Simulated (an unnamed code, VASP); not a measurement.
**Two plane-wave programs on Os**

INCAR

```
PREC     = Accurate       # precision mode
ENCUT    = 500            # plane-wave cutoff, eV
EDIFF    = 1E-6           # SCF threshold, eV
ISMEAR   = -1             # smearing method
SIGMA    = 0.03           # smearing width, eV
LREAL    = False          # projectors in reciprocal space
LASPH    = True           # aspherical terms in the spheres
NELM     = 120            # most SCF steps
ALGO     = Normal         # electronic algorithm
ISIF     = 2              # what is computed and relaxed
LWAVE    = False          # write WAVECAR
LCHARG   = True           # write CHGCAR
GGA      = CA             # functional
LELF     = True           # ELF
LVHAR    = True         
NBANDS   = 23             # bands
GGA_COMPAT= False
```

Contents of KPOINTS:

```
Automatic mesh
0
Gamma
  13 13 8
```

Contents of POSCAR:

```
Os
1.0
    2.7175247593      0.0000000000      0.0000000000
   -1.3587623796      2.3534454770      0.0000000000
    0.0000000000      0.0000000000      4.2844606214
Os
2
Direct
    0.3333333333      0.6666666667      0.2500000000
    0.6666666667      0.3333333333      0.7500000000
```

Input for the unnamed code:

```yaml
crystal:
  lattice:
    - [2.7175247593, 0.0, 0.0]
    - [-1.3587623796, 2.353445477, 0.0]
    - [0.0, 0.0, 4.2844606214]
  atoms:
    - { symbol: Os, position: [0.3333333333, 0.6666666667, 0.25] }
    - { symbol: Os, position: [0.6666666667, 0.3333333333, 0.75] }
hamiltonian:
  xc: lda
  pseudopotentials:
    kind: paw
    paw:
      Os: "pseudopotentials/Os.paw"
basis:
  ecutwfc: 420
  fft_grid_basis: typed
kpoints:
  mp_grid: { grid: [13, 13, 8], shift: [0, 0, 0] }
magnetization:
  spin_polarized: false
scf:
  occupations: { method: fermi_dirac, width: 0.03 }
  lower_state_search: "off"
output:
  stress: true
```

Alike in both runs: task single point; functional LDA; k mesh 13 × 13 × 8; occupations fermi-dirac, width 0.03 eV; no spin polarisation.

|  | VASP | unnamed code |
| --- | --- | --- |
| version | VASP 6.6.1 | unnamed code |
| potentials or method | VASP PAW LDA potentials, release 64 (Os_sv_GW), cutoff 500 eV | plane waves (420 eV) with PAW, scalar-relativistic |
| valence electrons in the cell | 32 | 32 |

|  | VASP | unnamed code | unnamed code less VASP |
| --- | --- | --- | --- |
| pressure (GPa) | -0.8 | -0.1 | +0.72 |
| traceless stress, the component that is largest in VASP (GPa) | -0.61 | -0.75 | -0.148 |

LDA's correlation is that of Perdew and Zunger in VASP and of Perdew and Wang (1992) in the unnamed code.

Spin-orbit coupling is off throughout.

Cost of the runs:

- unnamed code: 1.1 s of wall time on 2 threads of an Arm Neoverse V2, started by `dft run input.yaml --threads 2 --pin off --max-ram 5120MiB --backend cpu --events-out ev --progress --plain --runs-dir out`.

Each time is that of a single run on a shared host, so it is rough. A time includes anything else that the run computed. The unnamed code was a development build. These times show the scale of the cost.
